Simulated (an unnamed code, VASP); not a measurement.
# KBr in VASP and in the unnamed code

Contents of POSCAR:

```
KBr
1.0
    0.0000000000      3.2925000000      3.2925000000
    3.2925000000      0.0000000000      3.2925000000
    3.2925000000      3.2925000000      0.0000000000
K Br
1 1
Direct
   -0.0398633257     -0.0398633257      0.0398633257
    0.5000000000      0.5000000000      0.5000000000
```

The input INCAR.step1:

```
ALGO = Normal
EDIFF = 1E-4
ENCUT = 520
GGA = PE
ISMEAR = 0
LASPH = T
LCHARG = F
LREAL = F
LWAVE = T
NBANDS = 15
NELM = 100
PREC = Accurate
SIGMA = 0.05
```

The input INCAR.step2:

```
ALGO = Normal
EDIFF = 1E-7
ENCUT = 520
ISIF = 2
ISMEAR = 0
ISTART = 1
LASPH = T
LCHARG = F
LMIXTAU = T
LREAL = F
LWAVE = F
METAGGA = R2SCAN
NBANDS = 15
NELM = 100
PREC = Accurate
SIGMA = 0.05
```

File KPOINTS:

```
k-points
0
Gamma
  6 6 6
```

Input for the unnamed code:

```yaml
crystal:
  lattice:
    - [0.0, 3.2925, 3.2925]
    - [3.2925, 0.0, 3.2925]
    - [3.2925, 3.2925, 0.0]
  atoms:
    - { symbol: K, position: [-0.0398633257, -0.0398633257, 0.0398633257] }
    - { symbol: Br, position: [0.5, 0.5, 0.5] }
basis:
  ecutwfc: 500
kpoints:
  mp_grid: { grid: [6, 6, 6] }
hamiltonian:
  xc: r2scan
scf:
  occupations: { method: gaussian, width: 0.05 }
output:
  forces: true
  stress: true
  eigenvalues: true
```

Change from the starting cell: all K atoms moved +0.263 Å, as atom 1 towards its neighbour atom 2 (Br) at 3.292 Å.

Alike in both runs: task single point; functional r2SCAN; k mesh 6 × 6 × 6; occupations gaussian, width 0.05 eV; no spin polarisation.

```csv
,VASP,unnamed code
version,VASP 6.6.1,unnamed code
potentials or method,"VASP PAW PBE potentials, release 64 (K_sv, Br)","scalar-relativistic, plane waves, PAW"
plane-wave cutoff (eV),520,500
valence electrons in the cell,16,16
```

|  | VASP | unnamed code | unnamed code less VASP |
| --- | --- | --- | --- |
| gap on the k mesh at the Fermi level (eV) | 5.11 | 5.11 | -0.002 |
| least direct gap on the mesh (eV) | 5.11 | 5.11 | -0.002 |
| pressure (GPa) | 0.6 | 0.6 | 0.00 |
| traceless stress, the component that is largest in VASP (GPa) | 1.10 | 1.08 | -0.016 |
| rms of the force components (eV/Å) | 0.253 | 0.249 | -0.0033 |

VASP's potentials were made for PBE, not for r2SCAN. Atom by atom the forces differ by 0.003 eV/Å (rms over components).

Run times:

|  | VASP | unnamed code |
| --- | --- | --- |
| wall time | not given | 7.1 s |
| run on | 1 core | 1 thread |
| processor | Intel Xeon Platinum 8375C (Ice Lake) | Arm Neoverse V1 |
| launch command | `mpirun -np 1 vasp_std > vasp.out` | `dft run input.yaml --threads 1 --pin off --max-ram 2560MiB --backend cpu --events-out ev --progress --plain --runs-dir out` |

Each time is that of a single run on a shared host, so it is rough. A time includes anything else that the run computed. The unnamed code was a development build.
